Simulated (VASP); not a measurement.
Here is a VASP 6.6.1 calculation.

File INCAR:

```
  PREC = Accurate
  ENCUT = 500
  EDIFF = 1E-6
  ISMEAR = 0
  SIGMA = 0.05
  LREAL = F
  LASPH = T
  NELM = 200
  ALGO = Normal
  ISIF = 2
  LWAVE = F
  LCHARG = T
  ISPIN = 2
  MAGMOM = 4 0 0 0
  LORBIT = 11
  LMAXMIX = 4
  LDAU = T
  LDAUTYPE = 2
  LDAUL = 2 -1
  LDAUU = 3.9 0
  LDAUJ = 0 0
  LDAUPRINT = 1
  GGA = PE
  LELF = T
  LVHAR = T
  NBANDS = 29
  GGA_COMPAT = F
```

The input KPOINTS:

```
regular mesh
0
Gamma
  3 3 3
```

Contents of POSCAR:

```
MnI3
1.0
    5.6900000000      0.0000000000      0.0000000000
    0.0000000000      5.6900000000      0.0000000000
    0.0000000000      0.0000000000      5.6900000000
Mn I
1 3
Direct
    0.0000000000      0.0000000000      0.0000000000
    0.5000000000      0.0000000000      0.0000000000
    0.0000000000      0.0000000000      0.5000000000
    0.0000000000      0.5000000000      0.0000000000
```

Potentials or basis: VASP PAW PBE potentials, release 64 (Mn_pv, I).

Launch:

```bash
$ cat potpaw_PBE.64/Mn_pv/POTCAR potpaw_PBE.64/I/POTCAR > POTCAR
$ mpirun -np 1 vasp_std > vasp.out
```

(1) Estimate the site moments.

(2) Predict the pressure.

(3) Predict the net moment.

(4) Estimate the band gap on the k mesh.

Results:

(1) Mn +4.51; I -0.18 μB.

(2) 0.4 GPa.

(3) 4.00 μB per cell.

(4) zero (filled and empty bands overlap).

Caveat: the k points lie up to 0.37 Å⁻¹ apart, too coarse for converged energies and pressures of a metal; spin-orbit coupling is left out, which moves the levels of the heavy elements.

The PBE+U single point behind this (4 atoms in its input) took 78 s on one MPI rank of Intel Xeon 8259CL. The host was shared with other jobs, which can slow a run.
